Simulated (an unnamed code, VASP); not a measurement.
**B: VASP beside the unnamed code**

```
B
1.0
     2.42040    1.39742    4.13110
    -2.42040    1.39742    4.13110
     0.00000   -2.79484    4.13110
B
12
Cartesian
  -1.5583 0.8997 2.7895
  0.0000 -1.7994 2.7895
  1.5583 0.8997 2.7895
  -1.5583 -0.8997 9.6038
  1.5583 -0.8997 9.6038
  0.0000 1.7994 9.6038
  -0.9888 0.5709 4.4325
  0.0000 -1.1417 4.4325
  0.9888 0.5709 4.4325
  -0.9888 -0.5709 7.9609
  0.9888 -0.5709 7.9609
  0.0000 1.1417 7.9609
```

Alike in both runs: functional LDA; k mesh 9 × 9 × 9; occupations gaussian, width 0.02 eV; no spin polarisation.

The unnamed code relaxed the structure, and its values are those at the end. VASP's run is a single point on that final structure, the one shown.

```csv
,VASP,unnamed code
version,VASP 6.6.1,unnamed code
potentials or method,"VASP PAW LDA potentials, release 64 (B), cutoff 520 eV","scalar-relativistic, plane waves, PAW"
valence electrons in the cell,36,36
```

The unnamed code gave:

- gap on the k mesh at the Fermi level (eV): 1.39
- least direct gap on the mesh (eV): 1.72
- pressure (GPa): 0.0
- rms of the force components (eV/Å): 0.000

Question: What did VASP give for the same quantities?

Answer: gap on the k mesh at the Fermi level (eV): 1.38; least direct gap on the mesh (eV): 1.72; pressure (GPa): 0.4; rms of the force components (eV/Å): 0.010.

LDA's correlation is that of Perdew and Zunger in VASP and of Perdew and Wang (1992) in the unnamed code.

How long it took:

- unnamed code: 20 s of wall time on 8 threads of an Intel Xeon Platinum 8259CL (Skylake/Cascade Lake), started by `dft run input.yaml --threads 8 --pin off --max-ram 20480MiB --backend cpu --events-out ev --progress --plain --runs-dir out`.

Each run was timed once on a shared host, so it is rough. The unnamed code's time covers its whole relaxation, of 8 steps. The unnamed code was a development build.
